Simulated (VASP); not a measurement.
A run of VASP 6.6.1 is set up as follows.

Contents of INCAR:

```
ALGO = Normal
DIPOL = 0.5 0.5 0.500
EDIFF = 1E-6
ENCUT = 400
GGA = PE
GGA_COMPAT = False
IDIPOL = 3
ISIF = 2
ISMEAR = 0
IVDW = 12
LASPH = True
LCHARG = True
LDIPOL = True
LELF = True
LREAL = False
LVACPOTAV = True
LVHAR = True
LWAVE = False
NBANDS = 20
NELM = 120
NELMDL = -8
PREC = Accurate
SIGMA = 0.01
```

Contents of KPOINTS:

```
k-points
0
Gamma
  12 12 1
```

The input POSCAR:

```
TeWSe
1.0
    3.3410000000      0.0000000000      0.0000000000
   -1.6705000000      2.8933908740      0.0000000000
    0.0000000000      0.0000000000     32.0000000000
W Se Te
1 1 1
Direct
    0.0000000000      0.0000000000      0.5032505134
    0.3333333333      0.6666666667      0.5538047332
    0.6666666667      0.3333333333      0.4428359832
```

Potentials or basis: VASP PAW PBE potentials, release 64 (W_sv, Se, Te).

Launch:

```sh
$ cat potpaw_PBE.64/W_sv/POTCAR potpaw_PBE.64/Se/POTCAR potpaw_PBE.64/Te/POTCAR > POTCAR
$ mpirun -np 1 vasp_std > vasp.out
```

Problem. Estimate the dispersion energy per atom.

Solution. -0.375 eV.

Problem. Predict the band gap on the k mesh.

Solution. 0.12 eV (least direct gap 0.35 eV).

Problem. Predict the largest force.

Solution. 0.605 eV/Å.

Forces in eV/Å, atoms in the order of the input:
```
W    0.000  0.000 -0.044
Se   0.000  0.000  0.605
Te   0.000  0.000 -0.561
```

Caveat: spin-orbit coupling is left out, which moves the levels of the heavy elements.

The PBE+D3(BJ) single point behind this (3 atoms in its input) took 2.2 min of wall time on one MPI rank of Intel Xeon 8481C. The host was shared with other jobs.
